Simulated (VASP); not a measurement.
# Dy3GaS2 (P-62m) in VASP: relaxation of cell and atoms with PBE

Aim: the relaxation of cell and atoms of Dy3GaS2 with PBE.

Everything below comes from runs of VASP 6.6.1. Logs are shortened: lines on timing, memory, paths and dates and some standing lists are left out, and cuts for length are marked.

### 1 The cell of the first run

The structure is hexagonal, space group P-62m (No. 189). The conventional cell has a = 5.289 Å, b = 5.289 Å, c = 6.819 Å, α = 90.00°, β = 90.00°, γ = 120.00°. Dy (site symmetry m2m) has 2 Ga at 2.42 to 2.87 Å and 4 Dy at 2.67 Å within 3.2 Å. Ga (site symmetry -62m) has 6 Dy at 2.42 to 2.87 Å within 3.2 Å. Within 4.0 Å of S (site symmetry -6) lie 3 S at 3.05 Å and 6 Dy at 3.74 Å.

The cell was generated, and may not be a known phase.

### 2 Relaxation of cell and atoms, PBE

Contents of INCAR:

```
SYSTEM = Dy3GaS2
PREC = Accurate
ENCUT = 500
EDIFF = 1E-7
ISMEAR = 0
SIGMA = 0.2
LREAL = .False.
LASPH = .True.
NELM = 200
ALGO = Normal
ISIF = 3
LWAVE = .False.
LCHARG = .False.
GGA = PE
IBRION = 2
NSW = 36
EDIFFG = -0.08
GGA_COMPAT = .False.
NELMIN = 4
LMAXMIX = 6
```

Contents of KPOINTS:

```
regular mesh
0
Gamma
  4 4 3
  0 0 0
```

Contents of POSCAR:

```
Dy3GaS2
1.0
    5.2887696900      0.0000000000      0.0000000000
   -2.6443848500      4.5802089100      0.0000000000
    0.0000000000      0.0000000000      6.8185348700
Dy Ga S
3 1 2
Direct
    0.4581431500      0.0000000000      0.5000000000
    0.0000000000      0.4581431500      0.5000000000
    0.5418568500      0.5418568500      0.5000000000
    0.0000000000      0.0000000000      0.5000000000
    0.3333333300      0.6666666700      0.0000000000
    0.6666666700      0.3333333300      0.0000000000
```

Potentials or basis: VASP PAW PBE potentials, release 64 (Dy_3, Ga_d, S), 4f in core.

Run with:

```sh
> cat potpaw_PBE.64/Dy_3/POTCAR potpaw_PBE.64/Ga_d/POTCAR potpaw_PBE.64/S/POTCAR > POTCAR
> mpirun -np 1 vasp_std > vasp.out
```

OUTCAR:

```text
SYSTEM = Dy3GaS2
   PREC = Accurate
   ENCUT = 500
   EDIFF = 1E-7
   ISMEAR = 0
   LREAL = .False.
   LASPH = .True.
   NELM = 200
   ISIF = 3
   GGA = PE
   IBRION = 2
   NSW = 36
   EDIFFG = -0.08
   NELMIN = 4

 ion  position               nearest neighbor table
   1  0.458  0.000  0.500-   4 2.42   2 2.67   2 2.67   3 2.67   3 2.67   4 2.87
   2  0.000  0.458  0.500-   4 2.42   3 2.67   1 2.67   3 2.67   1 2.67   4 2.87
   3  0.542  0.542  0.500-   4 2.42   2 2.67   2 2.67   1 2.67   1 2.67   4 2.87
   4  0.000  0.000  0.500-   1 2.42   3 2.42   2 2.42   1 2.87   3 2.87   2 2.87
   5  0.333  0.667  0.000-
   6  0.667  0.333  0.000-

  LATTYP: Found a hexagonal cell.
 ALAT       =     5.2887696900
 C/A-ratio  =     1.2892478345

  Lattice vectors:

 A1 = (   5.2887696900,   0.0000000000,   0.0000000000)
 A2 = (  -2.6443848500,   4.5802089100,   0.0000000000)
 A3 = (   0.0000000000,   0.0000000000,   6.8185348700)

Analysis of symmetry for initial positions (statically):
=====================================================================
 Subroutine PRICEL returns:
 Original cell was already a primitive cell.

 Routine SETGRP: Setting up the symmetry group for a
 hexagonal supercell.

 Subroutine GETGRP returns: Found 12 space group operations
 (whereof 12 operations were pure point group operations)
 out of a pool of 24 trial point group operations.

The static configuration has the point symmetry D_3h.

Analysis of symmetry for dynamics (positions and initial velocities):
=====================================================================
 Subroutine PRICEL returns:
 Original cell was already a primitive cell.

 Routine SETGRP: Setting up the symmetry group for a
 hexagonal supercell.

 Subroutine GETGRP returns: Found 12 space group operations
 (whereof 12 operations were pure point group operations)
 out of a pool of 24 trial point group operations.

The dynamic configuration has the point symmetry D_3h.

 Subroutine INISYM returns: Found 12 space group operations
 (whereof 12 operations are pure point group operations),
 and found     1 'primitive' translations

----------------------------------------------------------------------------------------

                                     Primitive cell

  volume of cell :     165.1699

  direct lattice vectors                    reciprocal lattice vectors
     5.288769690  0.000000000  0.000000000     0.189079892  0.109165326  0.000000000
    -2.644384850  4.580208910  0.000000000     0.000000000  0.218330653  0.000000000
     0.000000000  0.000000000  6.818534870     0.000000000  0.000000000  0.146659073

  length of vectors
     5.288769690  5.288769696  6.818534870     0.218330653  0.218330653  0.146659073

  position of ions in fractional coordinates (direct lattice)
     0.458143150  0.000000000  0.500000000
     0.000000000  0.458143150  0.500000000
     0.541856850  0.541856850  0.500000000
     0.000000000  0.000000000  0.500000000
     0.333333330  0.666666670  0.000000000
     0.666666670  0.333333330  0.000000000

  ion indices of the primitive-cell ions
   primitive index   ion index
                 1           1
                 2           2
                 3           3
                 4           4
                 5           5
                 6           6

----------------------------------------------------------------------------------------

 KPOINTS: regular mesh

Automatic generation of k-mesh.
 Grid dimensions read from file:
 generate k-points for:    4    4    3

 Generating k-lattice:

  Cartesian coordinates                     Fractional coordinates (reciprocal lattice)
     0.047269973  0.027291332  0.000000000     0.250000000  0.000000000  0.000000000
     0.000000000  0.054582663  0.000000000     0.000000000  0.250000000  0.000000000
     0.000000000  0.000000000  0.048886358     0.000000000  0.000000000  0.333333333

  Length of vectors
     0.054582663  0.054582663  0.048886358

  Shift w.r.t. Gamma in fractional coordinates (k-lattice)
     0.000000000  0.000000000  0.000000000

 Subroutine IBZKPT returns following result:
 ===========================================

 Found      8 irreducible k-points:

 Following reciprocal coordinates:
            Coordinates               Weight
  0.000000  0.000000  0.000000      1.000000
  0.250000  0.000000  0.000000      6.000000
  0.500000  0.000000  0.000000      3.000000
  0.250000  0.250000  0.000000      6.000000
  0.000000  0.000000  0.333333      2.000000
  0.250000  0.000000  0.333333     12.000000
  0.500000  0.000000  0.333333      6.000000
  0.250000  0.250000  0.333333     12.000000
   k-points           NKPTS =      8   k-points in BZ     NKDIM =      8   number of bands    NBANDS=     31
   number of dos      NEDOS =    301   number of ions     NIONS =      6
   total plane-waves  NPLWV =  80000
   dimension x,y,z NGX =    40 NGY =   40 NGZ =   50
   dimension x,y,z NGXF=    80 NGYF=   80 NGZF=  100
   ions per type =               3   1   2
   NGX,Y,Z   is equivalent  to a cutoff of  12.57, 12.57, 12.19 a.u.
   NGXF,Y,Z  is equivalent  to a cutoff of  25.15, 25.15, 24.38 a.u.
 SYSTEM =  Dy3GaS2
   PREC   = accura    normal or accurate (medium, high low for compatibility)
   ISTART =      0    job   : 0-new  1-cont  2-samecut
   ICHARG =      2    charge: 1-file 2-atom 10-const
   ISPIN  =      1    spin polarized calculation?
   LNONCOLLINEAR =      F non collinear calculations
   LSORBIT =      F    spin-orbit coupling
   LASPH  =      T    aspherical Exc in radial PAW
   ENCUT  =  500.0 eV  36.75 Ry    6.06 a.u.   9.64  9.64 12.43*2*pi/ulx,y,z
   NELM   =    200;   NELMIN=  4; NELMDL= -5     # of ELM steps
   EDIFF  = 0.1E-06   stopping-criterion for ELM
   LREAL  =      F    real-space projection
   EDIFFG = -.8E-01   stopping-criterion for IOM
   NSW    =     36    number of steps for IOM
   IBRION =      2    ionic relax: 0-MD 1-quasi-New 2-CG
   NFREE  =      1    steps in history (QN), initial steepest desc. (CG)
   ISIF   =      3    stress and relaxation
   ISYM   =      2    0-nonsym 1-usesym 2-fastsym
   POTIM  = 0.5000    time-step for ionic-motion
   TEBEG  =    0.0;   TEEND  =   0.0 temperature during run
   PSTRESS=    0.0 pullay stress
   NELECT =      52.0000    total number of electrons
   NUPDOWN=      -1.0000    fix difference up-down
   EMIN   =  10.00;   EMAX   =-10.00  energy-range for DOS
   EFERMI =   0.00;   METHOD = LEGACY
   ISMEAR =     0;   SIGMA  =   0.20  broadening in eV -4-tet -1-fermi 0-gaus
   EFERMI_NEDOS =   21; number of points for ismear=-14 and -15
   IALGO  =     38    algorithm
   IMIX   =      4    mixing-type and parameters
     AMIX     =   0.40;   BMIX     =  1.00
     AMIX_MAG =   1.60;   BMIX_MAG =  1.00
  volume/ion in A,a.u.               =      27.53       185.77
  Fermi-wavevector in a.u.,A,eV,Ry     =   1.113693  2.104575 16.875480  1.240313
  Thomas-Fermi vector in A             =   2.250281
   LORBIT       =      0    0 simple, 1 ext, 2 COOP (PROOUT), +10 PAW based schemes
   GGA     = PE    functional components
   LHFCALC =     F    Hartree Fock is set to
   AEXX    =    0.0000 exact exchange contribution
   IVDW    =     0    specifies the selected vdW correction
   LEPSILON=     F    determine dielectric tensor
   LRPA    =     F    only Hartree local field effects (RPA)
 conjugate gradient relaxation of ions
 non-spin polarized calculation
 Gauss-broadening in eV      SIGMA  =   0.20
  energy-cutoff  :      500.00
  volume of cell :      165.17
 maximum number of plane-waves:      4201
 NGX is ok and might be reduce to    40

--------------------------------------- Ionic step        1  -------------------------------------------

 number of electron      52.0000008 magnetization

 Free energy of the ion-electron system (eV)
  ---------------------------------------------------
  ext. energy  EPLUGINS =         0.00000000
  ---------------------------------------------------
  free energy    TOTEN  =       -16.15742251 eV

  energy without entropy =      -16.01872938  energy(sigma->0) =      -16.08807594

------------------------ aborting loop because EDIFF is reached ----------------------------------------

  FORCE on cell =-STRESS in cart. coord.  units (eV):
  Direction    XX          YY          ZZ          XY          YZ          ZX
  --------------------------------------------------------------------------------------
  -------------------------------------------------------------------------------------
  Total       30.7814358     30.7814359    -15.5194430     -0.0000000      0.0000000      0.0000000
  in kB      298.5853173    298.5853178   -150.5413151     -0.0000003      0.0000000      0.0000000
  external PRESSURE =     148.8764400 kB  Pullay stress =       0.0000000 kB
[... 101 lines left out ...]
  FREE ENERGIE OF THE ION-ELECTRON SYSTEM (eV)
  ---------------------------------------------------
  free  energy   TOTEN  =       -25.0771710373 eV

  energy  without entropy=      -25.0122127163  energy(sigma->0) =      -25.04469188

 E-fermi :   4.1284     XC(G=0):  -9.7248

 val. band max:        4.1068911200   @ k =   0.2500   0.2500   0.0000
 cond. band min:       4.2287551353   @ k =   0.5000   0.0000   0.0000
 fundamental gap:      0.1218640152
 Fermi energy:         4.1283716387

 k-point     1 :       0.0000    0.0000    0.0000
  band No.  band energies     occupation
      1     -20.2234      2.00000
      2     -19.8577      2.00000
      3     -19.8577      2.00000
      4     -19.7446      2.00000
      5     -19.6715      2.00000
      6     -19.6715      2.00000
[... 261 lines left out ...]
     30       5.4917      0.00000
     31       6.2758      0.00000

[... ionic steps 4 to 25 ...]

--------------------------------------- Ionic step       26  -------------------------------------------

 number of electron      51.9999976 magnetization

------------------------ aborting loop because EDIFF is reached ----------------------------------------

  FORCE on cell =-STRESS in cart. coord.  units (eV):
  Direction    XX          YY          ZZ          XY          YZ          ZX
  --------------------------------------------------------------------------------------
  -------------------------------------------------------------------------------------
  Total       -0.9685543     -0.9685543      0.7863504      0.0000000     -0.0000000      0.0000000
  in kB      -10.2042560    -10.2042561      8.2846364      0.0000000     -0.0000000      0.0000000
  external PRESSURE =      -4.0412919 kB  Pullay stress =       0.0000000 kB
[... 65 lines left out ...]
  energy  without entropy=      -31.7813379974  energy(sigma->0) =      -31.80769450

--------------------------------------- Ionic step       28  -------------------------------------------

 number of electron      52.0000017 magnetization

 Free energy of the ion-electron system (eV)
  ---------------------------------------------------
  ext. energy  EPLUGINS =         0.00000000
  ---------------------------------------------------
  free energy    TOTEN  =       -31.83877492 eV

  energy without entropy =      -31.79250398  energy(sigma->0) =      -31.81563945

 E-fermi :   4.3178     XC(G=0):  -9.8685

 val. band max:        4.2031505856   @ k =   0.0000   0.0000   0.3333
 cond. band min:       4.3760792268   @ k =   0.2500   0.2500   0.0000
 fundamental gap:      0.1729286413
 Fermi energy:         4.3177966833

 k-point     1 :       0.0000    0.0000    0.0000
  band No.  band energies     occupation
      1     -20.0148      2.00000
      2     -19.6070      2.00000
      3     -19.6070      2.00000
      4     -19.4945      2.00000
      5     -19.4056      2.00000
      6     -19.4056      2.00000
[... 294 lines left out ...]
  FREE ENERGIE OF THE ION-ELECTRON SYSTEM (eV)
  ---------------------------------------------------
  free  energy   TOTEN  =       -31.8387749248 eV

  energy  without entropy=      -31.7925039755  energy(sigma->0) =      -31.81563945

 reached required accuracy - stopping structural energy minimisation
```

Wall time 15 min (1 thread of Intel Xeon Platinum 8488C (Sapphire Rapids), shared host); peak memory 0.31 GiB.

What came out:

```
Free energy                           : -31.8388 eV
Relaxed volume                        : 25.13 Å³/atom
Relaxed cell                          : a = 6.765 Å, b = 6.765 Å, c = 3.804 Å, α = 90.00°, β = 90.00°, γ = 120.00°
Space group after relaxing (to 0.1 Å) : P-62m (No. 189)
Energy gained by relaxing             : 2613.6 meV/atom
Ionic steps                           : 28
Pressure after relaxing               : 0.2 GPa
Largest force after relaxing          : 0.040 eV/Å
Band gap on the k mesh                : 0.17 eV (least direct gap 0.75 eV)
```

Forces in eV/Å, atoms in the order of the input:
```
Dy  -0.040  0.000  0.000
Dy   0.020 -0.035  0.000
Dy   0.020  0.035  0.000
Ga   0.000  0.000  0.000
S    0.000  0.000  0.000
S    0.000  0.000  0.000
```

Stress tensor (GPa, compression positive):
```
0.28 0.00 0.00
0.00 0.28 0.00
0.00 0.00 0.07
```

Step by step:
```
step  energy change (eV)  largest force (eV/Å)  pressure (GPa)  volume (Å³)
   1              0.0000                1.1260           14.89       165.17
   2             -8.4874                0.2416           -7.20       224.97
   3             -8.9197                0.1999           -8.34       234.76
   4            -14.3279                0.0407           -8.38       186.66
   5            -15.1304                0.0674           -5.67       171.31
   6            -15.1914                0.1056           -4.17       166.38
   7            -15.4550                0.1855            2.56       148.48
   8            -15.4712                0.1703            1.07       151.64
   9            -15.5210                0.1492            0.31       152.67
  10            -15.5228                0.1435            0.16       152.88
  11            -15.5265                0.1464           -0.13       153.52
  12            -15.5305                0.1528           -0.98       155.45
  13            -15.5313                0.1539           -0.98       155.46
  14            -15.5338                0.1579           -1.01       155.49
  15            -15.5388                0.1654           -1.06       155.54
  16            -15.5490                0.1784           -1.15       155.66
  17            -15.5690                0.1943           -1.35       155.88
  18            -15.6010                0.1806           -1.74       156.30
  19            -15.5829                0.0549           -2.41       157.02
  20            -15.6110                0.1450           -1.96       156.51
  21            -15.6239                0.1318           -1.74       155.84
  22            -15.6520                0.0712           -1.06       153.82
  23            -15.6382                0.1910            0.52       149.84
  24            -15.6596                0.0105           -0.57       152.51
  25            -15.6599                0.0066           -0.47       152.21
  26            -15.6650                0.0009           -0.40       152.07
  27            -15.6766                0.0148           -0.21       151.65
  28            -15.6814                0.0403            0.21       150.76
```

Final structure:
```yaml
crystal:
  lattice:
    - [6.76462, 0.00000, 0.00000]
    - [-3.38231, 5.85833, 0.00000]
    - [0.00000, 0.00000, 3.80433]
  atoms:
    - { symbol: Dy, position: [0.42560, 0.00000, 0.50000] }
    - { symbol: Dy, position: [0.00000, 0.42560, 0.50000] }
    - { symbol: Dy, position: [0.57440, 0.57440, 0.50000] }
    - { symbol: Ga, position: [0.00000, 0.00000, 0.50000] }
    - { symbol: S, position: [0.33333, 0.66667, 0.00000] }
    - { symbol: S, position: [0.66667, 0.33333, 0.00000] }
```

Levels at points of the mesh, in eV from the valence-band top:
```
           k point  band 22  band 23  band 24  band 25  band 26  band 27  band 28  band 29  band 30  band 31
(0.00, 0.00, 0.00)    -3.77    -3.51    -1.56    -0.44    -0.44     0.86     0.86     1.49     1.49     2.22
(0.50, 0.00, 0.00)    -4.14    -3.69    -1.46    -0.97    -0.82     0.32     0.77     1.69     1.82     2.12
```

Caveat: a cell axis changed by over 15 % at a fixed basis, so the end point is rough; spin-orbit coupling is left out, which moves the levels of the heavy elements; the 4f electrons are frozen in the core, so they carry no moment and show no levels; the relaxation stopped at a loose force limit of 0.08 eV/Å, so its end isn't a converged minimum. A k mesh can miss the band edges.
